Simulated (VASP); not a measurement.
# CuO (P-6m2) in VASP: a series of runs

Aim: see how the results for CuO move with the level of theory and the settings. Levels: PBEsol, PBE. Tasks: elastic constants.

Program: VASP 6.6.1. These are calculated values, not measurements. Logs are shortened: lines on timing, memory, paths and dates and some standing lists are left out, and cuts for length are marked.

## (1) The cell of the first run

Symmetry: P-6m2, No. 187, hexagonal system. Conventional cell: a = 2.836 Å, b = 2.836 Å, c = 2.768 Å, α = 90.00°, β = 90.00°, γ = 120.00°. Within 2.9 Å of Cu (site symmetry -6m2) lie 6 O at 2.14 Å and 8 Cu at 2.77 to 2.84 Å. O (site symmetry -6m2) has 6 Cu at 2.14 Å and 8 O at 2.77 to 2.84 Å within 2.9 Å.

## (2) Elastic constants, PBEsol

Input file INCAR:

```
SYSTEM = CuO
PREC     = Accurate       ! precision mode
ENCUT    = 600            ! plane-wave cutoff, eV
EDIFF    = 1E-8           ! SCF threshold, eV
ISMEAR   = -1             ! smearing method
SIGMA    = 0.05           ! smearing width, eV
LREAL    = .FALSE.        ! projectors in reciprocal space
LASPH    = .TRUE.         ! aspherical terms in the spheres
NELM     = 80             ! most SCF steps
ALGO     = Normal         ! electronic algorithm
ISIF     = 3              ! what is computed and relaxed
LWAVE    = .FALSE.        ! write WAVECAR
LCHARG   = .FALSE.        ! write CHGCAR
GGA      = PS             ! functional
NBANDS   = 16             ! bands
IBRION   = 6              ! ionic algorithm
NFREE    = 2            
POTIM    = 0.015          ! step
NSW      = 1              ! ionic steps
```

Input file KPOINTS:

```
regular mesh
0
G
  9 9 8
  0 0 0
```

Input file POSCAR:

```
CuO
1.0
    2.8363251100      0.0000000000      0.0000000000
   -1.4181625500      2.4563296000      0.0000000000
    0.0000000000      0.0000000000      2.7681127800
Cu O
1 1
Direct
    0.0000000000      0.0000000000      0.0000000000
    0.6666666667      0.3333333333      0.5000000000
```

Potentials or basis: VASP PAW PBE potentials, release 64 (Cu, O).

Started as:

```bash
> cat potpaw_PBE.64/Cu/POTCAR potpaw_PBE.64/O/POTCAR > POTCAR
> mpirun -np 1 vasp_std > vasp.out
```

OUTCAR:

```text
SYSTEM = CuO
   PREC = Accurate
   ENCUT = 600
   EDIFF = 1E-8
   ISMEAR = -1
   LREAL = .FALSE.
   LASPH = .TRUE.
   NELM = 80
   ISIF = 3
   GGA = PS
   IBRION = 6
   NFREE = 2
   POTIM = 0.015
   NSW = 1

 ion  position               nearest neighbor table
   1  0.000  0.000  0.000-   2 2.14   2 2.14   2 2.14   2 2.14   2 2.14   2 2.14
   2  0.667  0.333  0.500-   1 2.14   1 2.14   1 2.14   1 2.14   1 2.14   1 2.14

  LATTYP: Found a hexagonal cell.
 ALAT       =     2.8363251100
 C/A-ratio  =     0.9759504544

  Lattice vectors:

 A1 = (   2.8363251100,   0.0000000000,   0.0000000000)
 A2 = (  -1.4181625500,   2.4563296000,   0.0000000000)
 A3 = (   0.0000000000,   0.0000000000,   2.7681127800)

Analysis of symmetry for initial positions (statically):
=====================================================================
 Subroutine PRICEL returns:
 Original cell was already a primitive cell.

 Routine SETGRP: Setting up the symmetry group for a
 hexagonal supercell.

 Subroutine GETGRP returns: Found 12 space group operations
 (whereof 12 operations were pure point group operations)
 out of a pool of 24 trial point group operations.

The static configuration has the point symmetry D_3h.

Analysis of symmetry for dynamics (positions and initial velocities):
=====================================================================
 Subroutine PRICEL returns:
 Original cell was already a primitive cell.

 Routine SETGRP: Setting up the symmetry group for a
 hexagonal supercell.

 Subroutine GETGRP returns: Found 12 space group operations
 (whereof 12 operations were pure point group operations)
 out of a pool of 24 trial point group operations.

The dynamic configuration has the point symmetry D_3h.

[... 346 lines left out ...]
 k-point     1 :       0.0000    0.0000    0.0000
  band No.  band energies     occupation
      1     -13.5596      2.00000
      2       2.0258      2.00000
      3       2.0258      2.00000
      4       2.3799      2.00000
      5       2.9986      2.00000
      6       3.8437      2.00000
[... 433 lines left out ...]
      3       0.3320      2.00000
      4       1.3819      2.00000
      5       3.4097      2.00000
      6       3.9960      2.00000
[... 8 lines left out ...]
     15      29.3058      0.00000
     16      31.1726      0.00000

 [... further k-points ...]

------------------------ aborting loop because EDIFF is reached ----------------------------------------

  FORCE on cell =-STRESS in cart. coord.  units (eV):
  Direction    XX          YY          ZZ          XY          YZ          ZX
  --------------------------------------------------------------------------------------
  -------------------------------------------------------------------------------------
  Total       -0.6396305     -0.6396305     -2.0271717     -0.0000000     -0.0000000     -0.0000000
  in kB      -53.1389883    -53.1389884   -168.4126410     -0.0000001     -0.0000000     -0.0000000
  external PRESSURE =     -91.5635392 kB  Pullay stress =       0.0000000 kB
[... 17 lines left out ...]
  FREE ENERGIE OF THE ION-ELECTRON SYSTEM (eV)
  ---------------------------------------------------
  free  energy   TOTEN  =       -10.0660945962 eV

  energy  without entropy=      -10.0486673805  energy(sigma->0) =      -10.05738099

 INTERNAL STRAIN TENSORS FROM STRAINED CELLS
 ============================================

 INTERNAL STRAIN TENSOR FOR ION    1 for displacements in x,y,z  (eV/Angst):
          X           Y           Z          XY          YZ          ZX
  --------------------------------------------------------------------------------
  x    -0.00000     0.00000    -0.00000    -1.31504     0.00000     0.00000
  y    -1.31938     1.31390     0.00000    -0.00023     0.00001     0.00035
  z     0.00000     0.00000     0.00000     0.00000    -0.00476     0.00000

 INTERNAL STRAIN TENSORS FROM DISPLACED ATOMS
 ============================================

 INTERNAL STRAIN TENSOR FOR ION    1 for displacements in x,y,z  (eV/Angst):
          X           Y           Z          XY          YZ          ZX
  --------------------------------------------------------------------------------
  x    -0.00000     0.00000     0.00000    -1.32994     0.00000     0.00000
  y    -1.32994     1.32994     0.00000     0.00000     0.00000     0.00000
  z     0.00000     0.00000     0.00000     0.00000     0.00000     0.00000

 INTERNAL STRAIN TENSOR FOR ION    2 for displacements in x,y,z  (eV/Angst):
          X           Y           Z          XY          YZ          ZX
  --------------------------------------------------------------------------------
  x     0.00000    -0.00000    -0.00000     1.32903     0.00000     0.00000
  y     1.32903    -1.32903     0.00000    -0.00000     0.00000     0.00000
  z     0.00000     0.00000     0.00000     0.00000    -0.00000    -0.00000

 Eigenvectors and eigenvalues of the dynamical matrix
 ----------------------------------------------------

   1 f  =    7.790733 THz    48.950621 2PiTHz  259.870888 cm-1    32.219869 meV
             X         Y         Z           dx          dy          dz
      0.000000  0.000000  0.000000    -0.000000    0.000000   -0.449511
      1.418163  0.818777  1.384056     0.000000    0.000000    0.893275
[... 21 lines left out ...]
   6 f/i=    4.617224 THz    29.010873 2PiTHz  154.014010 cm-1    19.095295 meV
             X         Y         Z           dx          dy          dz
      0.000000  0.000000  0.000000     0.272267    0.355412   -0.000000
      1.418163  0.818777  1.384056    -0.543774   -0.709833    0.000000

--------------------------------------------------------------------------------------------------------

 ELASTIC MODULI CONTR FROM IONIC RELAXATION (kBar)
 Direction    XX          YY          ZZ          XY          YZ          ZX
 --------------------------------------------------------------------------------
 XX          -0.0000      0.0000      0.0000     -0.0000      0.0000      0.0000
 YY           0.0000     -0.0000     -0.0000      0.0000     -0.0000     -0.0000
 ZZ           0.0000     -0.0000     -0.0000      0.0000     -0.0000     -0.0000
 XY          -0.0000      0.0000      0.0000     -0.0000      0.0000      0.0000
 YZ           0.0000     -0.0000     -0.0000      0.0000     -0.0000     -0.0000
 ZX           0.0000     -0.0000     -0.0000      0.0000     -0.0000     -0.0000
 --------------------------------------------------------------------------------

 TOTAL ELASTIC MODULI (kBar)
 Direction    XX          YY          ZZ          XY          YZ          ZX
 --------------------------------------------------------------------------------
 XX        2377.8721   1084.8055    997.5434      0.0000      0.0000      0.0000
 YY        1084.8055   2377.8721    997.5434      0.0000     -0.0000     -0.0000
 ZZ         997.5434    997.5434   3619.2628      0.0000     -0.0000      0.0000
 XY           0.0000      0.0000      0.0000    646.5333     -0.0000      0.0000
 YZ           0.0000     -0.0000     -0.0000      0.0000   -124.1838     -0.0000
 ZX           0.0000     -0.0000      0.0000      0.0000     -0.0000   -124.1848
 --------------------------------------------------------------------------------
```

OSZICAR:

```text
N       E                     dE             d eps       ncg     rms          rms(c)
DAV:   1     0.934364468904E+02    0.93436E+02   -0.90788E+03  2160   0.185E+03
DAV:   2    -0.767573590553E+01   -0.10111E+03   -0.90169E+02  2064   0.303E+02
DAV:   3    -0.129312413388E+02   -0.52555E+01   -0.49904E+01  2280   0.685E+01
[... 246 lines left out ...]
DAV:   4    -0.100660951031E+02    0.73811E-05   -0.58436E-05  3640   0.116E-01    0.138E-02
DAV:   5    -0.100660946905E+02    0.41262E-06   -0.82159E-06  3368   0.830E-02    0.892E-03
DAV:   6    -0.100660945915E+02    0.98952E-07   -0.51339E-07  3992   0.225E-02    0.337E-03
DAV:   7    -0.100660945953E+02   -0.38133E-08   -0.21970E-07  3656   0.664E-03    0.466E-04
DAV:   8    -0.100660945962E+02   -0.85356E-09   -0.23433E-08  2336   0.122E-03
  21 F= -.10066095E+02 E0= -.10057381E+02  d E =-.174272E-01
```

stdout:

```text
POSCAR found type information on POSCAR CuO
 POSCAR found :  2 types and       2 ions
 scaLAPACK will be used
 -----------------------------------------------------------------------------
|                                                                             |
|                                                                             |
|     You enforced a specific xc type in the INCAR file but a different       |
|     I HOPE YOU KNOW WHAT YOU ARE DOING!                                     |
[... 40 lines left out ...]
 Finite differences progress:
 bond charge predicted
 Finite differences progress:
 bond charge predicted
 Finite differences progress:
 bond charge predicted
 Finite differences progress:
 bond charge predicted
 Finite differences progress:
 bond charge predicted
 Finite differences progress:
 bond charge predicted
 Finite differences progress:
```

Run time: 14 min. Hardware: 1 thread of Intel Xeon 8259CL, shared host; peak memory 0.29 GiB.

Results:

```
Voigt bulk modulus                                      : 152 GPa
Highest phonon frequency at Γ, LO-TO splitting left out : 260 cm⁻¹
Most unstable mode                                      : 154i cm⁻¹
```

Phonon frequencies in cm⁻¹ (negative: imaginary):
| q point | frequencies |
| --- | --- |
| (0.000, 0.000, 0.000) | -154 -154 0 0 0 260 |

Elastic tensor in Voigt notation (GPa, in the Cartesian axes of the cell as first typed):
```
232 103  89   0   0   0
103 232  89   0   0   0
 89  89 345   0   0   0
  0   0   0 -12   0   0
  0   0   0   0 -12   0
  0   0   0   0   0  65
```

Clamped-ion elastic tensor (GPa):
```
232 103  89   0   0   0
103 232  89   0   0   0
 89  89 345   0   0   0
  0   0   0 -12   0   0
  0   0   0   0 -12   0
  0   0   0   0   0  65
```

Pressure term: the pressures along x, y and z are −5.3, −5.3 and −16.9 GPa, from OUTCAR's first "in kB" line. That line isn't among those quoted here. VASP's IBRION = 6 tables leave the pressure out of the nine constants of the upper-left block (C11, C12, …, C33). This is a convention, and it matters only for a stressed cell: the moduli and the test of stability need the slopes of stress against strain, which include it. So each of those nine had the mean of the pressures along its two axes added, and the others, such as C44, are unchanged. For a stress that isn't hydrostatic this is approximate, and the constants may still be off by about 12 GPa. That makes C11 232 GPa in place of 238, and the Voigt bulk modulus 152 GPa in place of 161. The table in the OUTCAR excerpt is as VASP printed it.

Caveat: the cell is under stress, which shifts elastic constants; some modes are imaginary; the elastic tensor has a negative eigenvalue, so either the cell is unstable as it stands or the mesh is too thin; the PAW data sets were made with another functional, which shifts forces and pressure a little.

## (3) Elastic constants, PBE

Input file INCAR:

```
ALGO = Normal
EDIFF = 1E-8
ENCUT = 600
GGA = PE
IBRION = 6
ISIF = 3
ISMEAR = -1
LASPH = True
LCHARG = False
LREAL = False
LWAVE = False
NBANDS = 16
NELM = 100
NFREE = 2
NSW = 1
POTIM = 0.015
PREC = Accurate
SIGMA = 0.05
```

Input file KPOINTS:

```
k-points
0
Gamma
  9 9 8
```

POSCAR is that of step 2.

Potentials or basis: VASP PAW PBE potentials, release 64 (Cu, O).

Started as:

```bash
> cat potpaw_PBE.64/Cu/POTCAR potpaw_PBE.64/O/POTCAR > POTCAR
> mpirun -np 1 vasp_std > vasp.out
```

It took 18 min on 1 thread of Intel Xeon 8259CL, shared host; peak memory 0.28 GiB.

The run converged. Its results:

```
Voigt bulk modulus                                      : 167 GPa
Highest phonon frequency at Γ, LO-TO splitting left out : 284 cm⁻¹
Most unstable mode                                      : 142i cm⁻¹
```

Phonon frequencies in cm⁻¹ (negative: imaginary):
```tsv
q point	frequencies
(0.000, 0.000, 0.000)	-142 -142 0 0 0 284
```

Elastic tensor in Voigt notation (GPa, in the Cartesian axes of the cell as first typed):
```
249 115 103   0   0   0
115 249 103   0   0   0
103 103 364   0   0   0
  0   0   0  -7   0   0
  0   0   0   0  -7   0
  0   0   0   0   0  67
```

Clamped-ion elastic tensor (GPa):
```
249 115 103   0   0   0
115 249 103   0   0   0
103 103 364   0   0   0
  0   0   0  -7   0   0
  0   0   0   0  -7   0
  0   0   0   0   0  67
```

Pressure term: here the pressures along x, y and z are 3.0, 3.0 and −7.4 GPa, so each of the nine constants of the upper-left block (C11, C12, …, C33) had the mean of the pressures along its two axes added. For a stress that isn't hydrostatic this is approximate, and the constants may still be off by about 10 GPa. That makes C11 249 GPa in place of 246, and the Voigt bulk modulus 167 GPa in place of 168.

Caveat: some modes are imaginary; the elastic tensor has a negative eigenvalue, so either the cell is unstable as it stands or the mesh is too thin.
